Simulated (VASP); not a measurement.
A run of VASP 6.6.1 is set up as follows.

File INCAR:

```
PREC = Accurate ; ENCUT = 700
EDIFF = 1E-7 ; ISMEAR = -1
SIGMA = 0.1 ; LREAL = F
LASPH = T ; NELM = 120
ALGO = Normal ; ISIF = 3
LWAVE = F ; LCHARG = F
IBRION = 2 ; NSW = 60
EDIFFG = -0.01 ; GGA_COMPAT = F
NELMIN = 4
```

The input KPOINTS:

```
Automatic mesh
0
Gamma
  5 5 8
```

POSCAR

```
TaN
1.0
    5.1960000000      0.0000000000      0.0000000000
   -2.5980000000      4.4998680000      0.0000000000
    0.0000000000      0.0000000000      2.9110000000
Ta N
3 3
Direct
    0.3333333333      0.6666666667      0.5000000000
    0.6666666667      0.3333333333      0.5000000000
    0.0000000000      0.0000000000      0.0000000000
    0.3928500000      0.0000000000      0.0000000000
    0.6071500000      0.6071500000      0.0000000000
    0.0000000000      0.3928500000      0.0000000000
```

Potentials or basis: VASP PAW LDA potentials, release 64 (Ta_sv_GW, N).

Command:

```bash
$ cat potpaw_LDA.64/Ta_sv_GW/POTCAR potpaw_LDA.64/N/POTCAR > POTCAR
$ mpirun -np 1 vasp_std > vasp.out
```

Task: Estimate the band gap on the k mesh.

Result: Zero (bands 27 and 28 overlap by 3.18 eV).

Task: What does it give for the space group after relaxing (to 0.1 Å)?

Result: P-62m (No. 189).

Forces on the atoms (eV/Å):
```
Ta   0.000  0.000  0.000
Ta   0.000  0.000  0.000
Ta   0.000  0.000  0.000
N    0.008  0.000  0.000
N   -0.004 -0.007  0.000
N   -0.004  0.007  0.000
```

Caveat: spin-orbit coupling is left out, which moves the levels of the heavy elements. Zero-point motion and thermal expansion aren't in these numbers.

Run time: the LDA cell relaxation behind this (6 atoms in its input) needed 11 min (wall time) on one MPI rank of AMD EPYC 7R13 (Zen 3). The host was shared, so the time is rough.
